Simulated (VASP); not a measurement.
A run of VASP 6.6.1:

INCAR

```
SYSTEM = WSe2
ALGO     = Normal         ! electronic algorithm
DIPOL    = 0.5 0.5 0.293
EDIFF    = 1E-6           ! SCF threshold, eV
EDIFFG   = -0.005         ! ionic threshold
ENCUT    = 600            ! plane-wave cutoff, eV
GGA      = PS             ! functional
IBRION   = 2              ! ionic algorithm
IDIPOL   = 3            
ISIF     = 3              ! what is computed and relaxed
ISMEAR   = -1             ! smearing method
LASPH    = .TRUE.         ! aspherical terms in the spheres
LCHARG   = .FALSE.        ! write CHGCAR
LDIPOL   = .TRUE.       
LREAL    = .FALSE.        ! projectors in reciprocal space
LWAVE    = .FALSE.        ! write WAVECAR
NELM     = 60             ! most SCF steps
NSW      = 80             ! ionic steps
PREC     = Accurate       ! precision mode
SIGMA    = 0.02           ! smearing width, eV
```

File KPOINTS:

```
k-points
0
G
  12 12 1
  0 0 0
```

Contents of POSCAR:

```
WSe2
1.0
    3.2905584368      0.0000000000      0.0000000000
   -1.6452792184      2.8497071989      0.0000000000
    0.0000000000      0.0000000000     30.7219297216
W Se
1 2
Direct
    0.0000000000      0.0000000000      0.2929503479
    0.3333333333      0.6666666667      0.3490340136
    0.6666666667      0.3333333333      0.2368666822
```

Potentials or basis: VASP PAW PBE potentials, release 64 (W_sv, Se).

Run with:

```console
$ cat potpaw_PBE.64/W_sv/POTCAR potpaw_PBE.64/Se/POTCAR > POTCAR
$ mpirun -np 1 vasp_std > vasp.out
```

Hardware: 1 thread of Intel(R) Xeon(R) 6975P-C (Granite Rapids), on a shared host.

Task: Estimate the wall time of this run.

Result: It took 7.6 min on 1 thread of Intel(R) Xeon(R) 6975P-C (Granite Rapids) (shared host), peak memory 0.53 GiB. Counts: scf iterations 82, k points 19, ion steps 5.
